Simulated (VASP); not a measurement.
# Ta4Br (Pm-3m) in VASP: notebook

Ta4Br is run at these levels: PBE; tasks: single point, relaxation of cell and atoms.

All numbers are computed with VASP 6.6.1; they aren't measurements. Logs are shortened: lines on timing, memory, paths and dates and some standing lists are left out, and cuts for length are marked.

### Step 1. The cell of the first run

Symmetry: Pm-3m, No. 221, cubic system. Conventional cell: a = 4.683 Å, b = 4.683 Å, c = 4.683 Å, α = 90.00°, β = 90.00°, γ = 90.00°. Ta (site symmetry 4/mmm) has 2 Br at 2.34 Å within 3.1 Å. Ta (site symmetry m-3m) has 12 Ta at 3.31 Å and 8 Br at 4.06 Å within 4.4 Å. Br (site symmetry m-3m) has 6 Ta at 2.34 Å within 3.1 Å.

The cell was generated, and may not be a known phase.

### Step 2. Single point, PBE

File INCAR:

```
SYSTEM = Ta4Br
PREC     = Accurate       ! precision mode
ENCUT    = 520            ! plane-wave cutoff, eV
EDIFF    = 1E-6           ! SCF threshold, eV
ISMEAR   = 0              ! smearing method
SIGMA    = 0.1            ! smearing width, eV
LREAL    = .FALSE.        ! projectors in reciprocal space
LASPH    = .TRUE.         ! aspherical terms in the spheres
NELM     = 60             ! most SCF steps
ALGO     = Normal         ! electronic algorithm
ISIF     = 2              ! what is computed and relaxed
LWAVE    = .FALSE.        ! write WAVECAR
LCHARG   = .TRUE.         ! write CHGCAR
GGA      = PE             ! functional
LELF     = .TRUE.         ! ELF
LVHAR    = .TRUE.       
NBANDS   = 34             ! bands
```

File KPOINTS:

```
regular mesh
0
G
  8 8 8
  0 0 0
```

File POSCAR:

```
Ta4Br
1.0
    4.6829217078      0.0000000000      0.0000000000
    0.0000000000      4.6829217078      0.0000000000
    0.0000000000      0.0000000000      4.6829217078
Ta Br
4 1
Direct
    0.0000000000      0.5000000000      0.5000000000
    0.5000000000      0.5000000000      0.0000000000
    0.5000000000      0.0000000000      0.5000000000
    0.0000000000      0.0000000000      0.0000000000
    0.5000000000      0.5000000000      0.5000000000
```

Potentials or basis: VASP PAW PBE potentials, release 64 (Ta_pv, Br).

The run is started by

```
$ cat potpaw_PBE.64/Ta_pv/POTCAR potpaw_PBE.64/Br/POTCAR > POTCAR
$ mpirun -np 1 vasp_std > vasp.out
```

OUTCAR:

```text
SYSTEM = Ta4Br
   PREC = Accurate
   ENCUT = 520
   EDIFF = 1E-6
   ISMEAR = 0
   LREAL = .FALSE.
   LASPH = .TRUE.
   NELM = 60
   ISIF = 2
   GGA = PE

 ion  position               nearest neighbor table
   1  0.000  0.500  0.500-   5 2.34   5 2.34   4 3.31   2 3.31   2 3.31   4 3.31   3 3.31   4 3.31
                             4 3.31   2 3.31   3 3.31   3 3.31   2 3.31   3 3.31
   2  0.500  0.500  0.000-   5 2.34   5 2.34   4 3.31   1 3.31   1 3.31   3 3.31   3 3.31   3 3.31
                             4 3.31   3 3.31   1 3.31   4 3.31   1 3.31   4 3.31
   3  0.500  0.000  0.500-   5 2.34   5 2.34   4 3.31   1 3.31   2 3.31   4 3.31   1 3.31   2 3.31
                             2 3.31   2 3.31   1 3.31   4 3.31   4 3.31   1 3.31
   4  0.000  0.000  0.000-   1 3.31   2 3.31   3 3.31   1 3.31   3 3.31   1 3.31   2 3.31   1 3.31
                             2 3.31   3 3.31   3 3.31   2 3.31
   5  0.500  0.500  0.500-   1 2.34   2 2.34   3 2.34   2 2.34   3 2.34   1 2.34

  LATTYP: Found a simple cubic cell.
 ALAT       =     4.6829217078

  Lattice vectors:

 A1 = (   4.6829217078,   0.0000000000,   0.0000000000)
 A2 = (   0.0000000000,   4.6829217078,   0.0000000000)
 A3 = (   0.0000000000,   0.0000000000,   4.6829217078)

Analysis of symmetry for initial positions (statically):
=====================================================================
 Subroutine PRICEL returns:
 Original cell was already a primitive cell.

 Routine SETGRP: Setting up the symmetry group for a
 simple cubic supercell.

 Subroutine GETGRP returns: Found 48 space group operations
 (whereof 48 operations were pure point group operations)
 out of a pool of 48 trial point group operations.

The static configuration has the point symmetry O_h .

Analysis of symmetry for dynamics (positions and initial velocities):
=====================================================================
 Subroutine PRICEL returns:
 Original cell was already a primitive cell.

 Routine SETGRP: Setting up the symmetry group for a
 simple cubic supercell.

 Subroutine GETGRP returns: Found 48 space group operations
 (whereof 48 operations were pure point group operations)
 out of a pool of 48 trial point group operations.

The dynamic configuration has the point symmetry O_h .

 Subroutine INISYM returns: Found 48 space group operations
 (whereof 48 operations are pure point group operations),
 and found     1 'primitive' translations

----------------------------------------------------------------------------------------

                                     Primitive cell

  volume of cell :     102.6953

  direct lattice vectors                    reciprocal lattice vectors
     4.682921708  0.000000000  0.000000000     0.213541900  0.000000000  0.000000000
     0.000000000  4.682921708  0.000000000     0.000000000  0.213541900  0.000000000
     0.000000000  0.000000000  4.682921708     0.000000000  0.000000000  0.213541900

  length of vectors
     4.682921708  4.682921708  4.682921708     0.213541900  0.213541900  0.213541900

  position of ions in fractional coordinates (direct lattice)
     0.000000000  0.500000000  0.500000000
     0.500000000  0.500000000  0.000000000
     0.500000000  0.000000000  0.500000000
     0.000000000  0.000000000  0.000000000
     0.500000000  0.500000000  0.500000000

  ion indices of the primitive-cell ions
   primitive index   ion index
                 1           1
                 2           2
                 3           3
                 4           4
                 5           5

----------------------------------------------------------------------------------------

 KPOINTS: regular mesh

Automatic generation of k-mesh.
 Grid dimensions read from file:
 generate k-points for:    8    8    8

 Generating k-lattice:

  Cartesian coordinates                     Fractional coordinates (reciprocal lattice)
     0.026692738  0.000000000  0.000000000     0.125000000  0.000000000  0.000000000
     0.000000000  0.026692738  0.000000000     0.000000000  0.125000000  0.000000000
     0.000000000  0.000000000  0.026692738     0.000000000  0.000000000  0.125000000

  Length of vectors
     0.026692738  0.026692738  0.026692738

  Shift w.r.t. Gamma in fractional coordinates (k-lattice)
     0.000000000  0.000000000  0.000000000

 Subroutine IBZKPT returns following result:
 ===========================================

 Found     35 irreducible k-points:

 Following reciprocal coordinates:
            Coordinates               Weight
  0.000000  0.000000  0.000000      1.000000
  0.125000  0.000000  0.000000      6.000000
  0.250000  0.000000  0.000000      6.000000
  0.375000  0.000000  0.000000      6.000000
  0.500000  0.000000  0.000000      3.000000
  0.125000  0.125000  0.000000     12.000000
[... 16 lines left out ...]
  0.375000  0.375000  0.125000     24.000000
  0.500000  0.375000  0.125000     24.000000
 [... further k-points ...]
   k-points           NKPTS =     35   k-points in BZ     NKDIM =     35   number of bands    NBANDS=     34
   number of dos      NEDOS =    301   number of ions     NIONS =      5
   total plane-waves  NPLWV =  46656
   dimension x,y,z NGX =    36 NGY =   36 NGZ =   36
   dimension x,y,z NGXF=    72 NGYF=   72 NGZF=   72
   ions per type =               4   1
   NGX,Y,Z   is equivalent  to a cutoff of  12.78, 12.78, 12.78 a.u.
   NGXF,Y,Z  is equivalent  to a cutoff of  25.56, 25.56, 25.56 a.u.
 SYSTEM =  Ta4Br
   PREC   = accura    normal or accurate (medium, high low for compatibility)
   ISTART =      0    job   : 0-new  1-cont  2-samecut
   ICHARG =      2    charge: 1-file 2-atom 10-const
   ISPIN  =      1    spin polarized calculation?
   LNONCOLLINEAR =      F non collinear calculations
   LSORBIT =      F    spin-orbit coupling
   LASPH  =      T    aspherical Exc in radial PAW
   ENCUT  =  520.0 eV  38.22 Ry    6.18 a.u.   8.71  8.71  8.71*2*pi/ulx,y,z
   NELM   =     60;   NELMIN=  2; NELMDL= -5     # of ELM steps
   EDIFF  = 0.1E-05   stopping-criterion for ELM
   LREAL  =      F    real-space projection
   EDIFFG = 0.1E-04   stopping-criterion for IOM
   NSW    =      0    number of steps for IOM
   IBRION =     -1    ionic relax: 0-MD 1-quasi-New 2-CG
   NFREE  =      0    steps in history (QN), initial steepest desc. (CG)
   ISIF   =      2    stress and relaxation
   ISYM   =      2    0-nonsym 1-usesym 2-fastsym
   POTIM  = 0.5000    time-step for ionic-motion
   TEBEG  =    0.0;   TEEND  =   0.0 temperature during run
   PSTRESS=    0.0 pullay stress
   NELECT =      51.0000    total number of electrons
   NUPDOWN=      -1.0000    fix difference up-down
   EMIN   =  10.00;   EMAX   =-10.00  energy-range for DOS
   EFERMI =   0.00;   METHOD = LEGACY
   ISMEAR =     0;   SIGMA  =   0.10  broadening in eV -4-tet -1-fermi 0-gaus
   EFERMI_NEDOS =   21; number of points for ismear=-14 and -15
   IALGO  =     38    algorithm
   IMIX   =      4    mixing-type and parameters
     AMIX     =   0.40;   BMIX     =  1.00
     AMIX_MAG =   1.60;   BMIX_MAG =  1.00
  volume/ion in A,a.u.               =      20.54       138.60
  Fermi-wavevector in a.u.,A,eV,Ry     =   1.296427  2.449891 22.867616  1.680722
  Thomas-Fermi vector in A             =   2.427884
   LORBIT       =      0    0 simple, 1 ext, 2 COOP (PROOUT), +10 PAW based schemes
   GGA     = PE    functional components
   LHFCALC =     F    Hartree Fock is set to
   AEXX    =    0.0000 exact exchange contribution
   IVDW    =     0    specifies the selected vdW correction
   LEPSILON=     F    determine dielectric tensor
   LRPA    =     F    only Hartree local field effects (RPA)
 non-spin polarized calculation
 Gauss-broadening in eV      SIGMA  =   0.10
  energy-cutoff  :      520.00
  volume of cell :      102.70
 maximum number of plane-waves:      2800
 NGX is ok and might be reduce to    36

 number of electron      51.0000011 magnetization

 Free energy of the ion-electron system (eV)
  ---------------------------------------------------
  ext. energy  EPLUGINS =         0.00000000
  ---------------------------------------------------
  free energy    TOTEN  =       -41.51557620 eV

  energy without entropy =      -41.48281611  energy(sigma->0) =      -41.49919616

 E-fermi :   5.6916     XC(G=0): -11.5983

 val. band max:        5.6794515059   @ k =   0.5000   0.3750   0.2500
 cond. band min:       5.6990901546   @ k =   0.5000   0.5000   0.5000
 fundamental gap:      0.0196386487
 Fermi energy:         5.6915888983

 k-point     1 :       0.0000    0.0000    0.0000
  band No.  band energies     occupation
      1     -29.7451      2.00000
      2     -29.7451      2.00000
      3     -29.7451      2.00000
      4     -29.4818      2.00000
      5     -29.4818      2.00000
      6     -29.4818      2.00000
[... 26 lines left out ...]
     33       9.1375      0.00000
     34       9.1688      0.00000

 k-point     2 :       0.1250    0.0000    0.0000
  band No.  band energies     occupation
      1     -29.7449      2.00000
      2     -29.7419      2.00000
      3     -29.7419      2.00000
      4     -29.4812      2.00000
      5     -29.4812      2.00000
      6     -29.4800      2.00000
[... 26 lines left out ...]
     33       8.9945      0.00000
     34       9.0335      0.00000

 k-point     3 :       0.2500    0.0000    0.0000
  band No.  band energies     occupation
      1     -29.7449      2.00000
      2     -29.7341      2.00000
      3     -29.7341      2.00000
      4     -29.4798      2.00000
      5     -29.4798      2.00000
      6     -29.4747      2.00000
[... 26 lines left out ...]
     33       8.4547      0.00000
     34       8.5304      0.00000
[... 704 lines left out ...]
 k-point    23 :       0.3750    0.3750    0.1250
  band No.  band energies     occupation
      1     -29.9619      2.00000
      2     -29.6710      2.00000
      3     -29.5586      2.00000
      4     -29.4881      2.00000
      5     -29.4871      2.00000
      6     -29.4696      2.00000
[... 26 lines left out ...]
     33       8.3922      0.00000
     34       8.5703      0.00000

 k-point    24 :       0.5000    0.3750    0.1250
  band No.  band energies     occupation
      1     -29.9781      2.00000
      2     -29.6683      2.00000
      3     -29.5426      2.00000
      4     -29.4916      2.00000
      5     -29.4869      2.00000
      6     -29.4715      2.00000
[... 26 lines left out ...]
     33       8.2163      0.00000
     34       8.4682      0.00000

 [... further k-points ...]
[... 5 lines left out ...]
  --------------------------------------------------------------------------------------
  -------------------------------------------------------------------------------------
  Total        0.1293643      0.1293643      0.1293643      0.0000000      0.0000000     -0.0000000
  in kB        2.0182465      2.0182465      2.0182465      0.0000000      0.0000000     -0.0000000
  external PRESSURE =       2.0182465 kB  Pullay stress =       0.0000000 kB

 VOLUME and BASIS-vectors are now :
 -----------------------------------------------------------------------------
  energy-cutoff  :      520.00
  volume of cell :      102.70
      direct lattice vectors                 reciprocal lattice vectors
     4.682921708  0.000000000  0.000000000     0.213541900  0.000000000  0.000000000
     0.000000000  4.682921708  0.000000000     0.000000000  0.213541900  0.000000000
     0.000000000  0.000000000  4.682921708     0.000000000  0.000000000  0.213541900

 POSITION                                       TOTAL-FORCE (eV/Angst)
 -----------------------------------------------------------------------------------
      0.00000      2.34146      2.34146         0.000000      0.000000      0.000000
      2.34146      2.34146      0.00000         0.000000      0.000000      0.000000
      2.34146      0.00000      2.34146         0.000000      0.000000      0.000000
      0.00000      0.00000      0.00000         0.000000      0.000000      0.000000
      2.34146      2.34146      2.34146         0.000000      0.000000      0.000000
 -----------------------------------------------------------------------------------
    total drift:                                0.000000      0.000000      0.000000

  FREE ENERGIE OF THE ION-ELECTRON SYSTEM (eV)
  ---------------------------------------------------
  free  energy   TOTEN  =       -41.5155762036 eV

  energy  without entropy=      -41.4828161113  energy(sigma->0) =      -41.49919616
```

It took 41 s on 1 thread of Intel Xeon 6975P-C (Granite Rapids), shared host; peak memory 0.26 GiB.

What came out:

- Free energy: -41.5156 eV
- Pressure: 0.2 GPa
- Band gap on the k mesh: zero (an odd number of electrons rules out a gap without spin polarisation)

Caveat: spin-orbit coupling is left out, which moves the levels of the heavy elements.

### Step 3. Relaxation of cell and atoms, PBE

This run uses another cell than the first one, of 18.07 Å³/atom.

File INCAR:

```
SYSTEM = Ta4Br
  ALGO = Normal
  EDIFF = 1E-7
  EDIFFG = -0.04
  ENCUT = 600
  GGA = PE
  IBRION = 2
  ISIF = 3
  ISMEAR = 0
  LASPH = .TRUE.
  LCHARG = .FALSE.
  LREAL = .FALSE.
  LWAVE = .FALSE.
  NELM = 80
  NSW = 90
  PREC = Accurate
  SIGMA = 0.1
```

File KPOINTS:

```
k-points
0
G
  4 4 4
  0 0 0
```

POSCAR, as its differences from that of step 2:

```diff
@@ -2,5 +2,5 @@
 1.0
-    4.6829217078      0.0000000000      0.0000000000
-    0.0000000000      4.6829217078      0.0000000000
-    0.0000000000      0.0000000000      4.6829217078
+    4.4873677000      0.0000000000      0.0000000000
+    0.0000000000      4.4873677000      0.0000000000
+    0.0000000000      0.0000000000      4.4873677000
 Ta Br
```

Potentials or basis: VASP PAW PBE potentials, release 64 (Ta_pv, Br).

The run is started by

```
$ cat potpaw_PBE.64/Ta_pv/POTCAR potpaw_PBE.64/Br/POTCAR > POTCAR
$ mpirun -np 1 vasp_std > vasp.out
```

It took 68 s on 1 thread of Intel Xeon 6975P-C (Granite Rapids), shared host; peak memory 0.22 GiB.

It converged, with:

```
Free energy                           : -41.5266 eV
Relaxed volume                        : 20.58 Å³/atom
Relaxed cell                          : a = 4.686 Å, b = 4.686 Å, c = 4.686 Å, α = 90.00°, β = 90.00°, γ = 90.00°
Space group after relaxing (to 0.1 Å) : Pm-3m (No. 221)
Pressure after relaxing               : 0.1 GPa
Band gap on the k mesh                : zero (an odd number of electrons rules out a gap without spin polarisation)
```

Final structure:
```
Ta Br
1.0
     4.68614    0.00000    0.00000
     0.00000    4.68614    0.00000
     0.00000    0.00000    4.68614
Ta Br
4 1
Direct
  0.00000 0.50000 0.50000
  0.50000 0.50000 0.00000
  0.50000 0.00000 0.50000
  0.00000 0.00000 0.00000
  0.50000 0.50000 0.50000
```

Levels at points of the mesh, in eV from the Fermi level:
| k point | band 23 | band 24 | band 25 | band 26 | band 27 | band 28 | band 29 | band 30 |
| --- | --- | --- | --- | --- | --- | --- | --- | --- |
| (0.00, 0.00, 0.00) | -0.49 | -0.49 | -0.44 | -0.44 | -0.44 | 2.81 | 2.81 | 2.86 |
| (0.50, 0.00, 0.00) | -1.42 | -0.43 | -0.07 | -0.07 | -0.01 | 0.63 | 0.99 | 0.99 |
| (0.50, 0.50, 0.00) | -1.21 | -0.73 | -0.49 | -0.49 | 1.01 | 1.03 | 1.06 | 1.08 |
| (0.50, 0.50, 0.50) | -0.72 | -0.43 | -0.43 | -0.43 | 0.05 | 0.05 | 2.37 | 2.37 |

Caveat: spin-orbit coupling is left out, which moves the levels of the heavy elements.

### Step 4. Relaxation of cell and atoms, PBE

File INCAR:

```
SYSTEM = Ta4Br
  ALGO = Normal
  EDIFF = 1E-6
  EDIFFG = -0.01
  ENCUT = 600
  GGA = PE
  IBRION = 2
  ISIF = 3
  ISMEAR = 0
  LASPH = .True.
  LCHARG = .False.
  LREAL = .False.
  LWAVE = .False.
  NELM = 80
  NSW = 100
  PREC = Accurate
  SIGMA = 0.1
```

File KPOINTS:

```
k-points
0
Gamma
  8 8 8
  0 0 0
```

POSCAR, as its differences from that of step 3:

```diff
@@ -2,5 +2,5 @@
 1.0
-    4.4873677000      0.0000000000      0.0000000000
-    0.0000000000      4.4873677000      0.0000000000
-    0.0000000000      0.0000000000      4.4873677000
+    4.6845694204      0.0000000000      0.0000000000
+    0.0000000000      4.6845694204      0.0000000000
+    0.0000000000      0.0000000000      4.6845694204
 Ta Br
```

The run is started by

```
$ cat potpaw_PBE.64/Ta_pv/POTCAR potpaw_PBE.64/Br/POTCAR > POTCAR
$ mpirun -np 1 vasp_std > vasp.out
```

It took 53 s on 1 thread of Intel Xeon 6975P-C (Granite Rapids), shared host; peak memory 0.29 GiB.

The run converged. Its results:

| Item | Value |
| --- | --- |
| Free energy | -41.5171 eV |
| Pressure after relaxing | 0.0 GPa |
| Band gap on the k mesh | zero (an odd number of electrons rules out a gap without spin polarisation) |

Final structure:
```
CELL_PARAMETERS angstrom
4.68457 0.00000 0.00000
0.00000 4.68457 0.00000
0.00000 0.00000 4.68457
ATOMIC_POSITIONS crystal
Ta 0.00000 0.50000 0.50000
Ta 0.50000 0.50000 0.00000
Ta 0.50000 0.00000 0.50000
Ta 0.00000 0.00000 0.00000
Br 0.50000 0.50000 0.50000
```

Levels at points of the mesh, in eV from the Fermi level:
```csv
k point,band 24,band 25,band 26,band 27,band 28,band 29
"(0.00, 0.00, 0.00)",-0.55,-0.48,-0.48,-0.48,2.81,2.81
"(0.50, 0.00, 0.00)",-0.49,-0.11,-0.11,-0.05,0.60,0.94
"(0.50, 0.50, 0.00)",-0.77,-0.54,-0.54,0.97,0.99,1.01
"(0.50, 0.50, 0.50)",-0.48,-0.48,-0.48,0.01,0.01,2.32
```

Caveat: the relaxation stopped at its first step, so nothing moved; spin-orbit coupling is left out, which moves the levels of the heavy elements.

### Step 5. Overview

```tsv
task	cell	k mesh	cutoff (eV)	gap on the mesh (eV)	pressure (GPa)
single point	a = 4.683 Å, 5 atoms	8 × 8 × 8	520	none	0.2
relaxation of cell and atoms	relaxed from a = 4.487 Å, 5 atoms	4 × 4 × 4	600	none	0.1
relaxation of cell and atoms	relaxed from a = 4.685 Å, 5 atoms	8 × 8 × 8	600	none	0.0
```

Alike in all rows: level PBE; potentials or basis VASP PAW PBE potentials, release 64 (Ta_pv, Br); no spin polarisation; smearing gaussian 0.1 eV.

Caveats: spin-orbit coupling is left out, which moves the levels of the heavy elements; the relaxation stopped at its first step, so nothing moved (at least some runs).

Total energies depend on the potentials used, so only differences within one code and one set of settings carry meaning.

The gap in the log of VASP goes by the Fermi energy; the results here count the filled bands.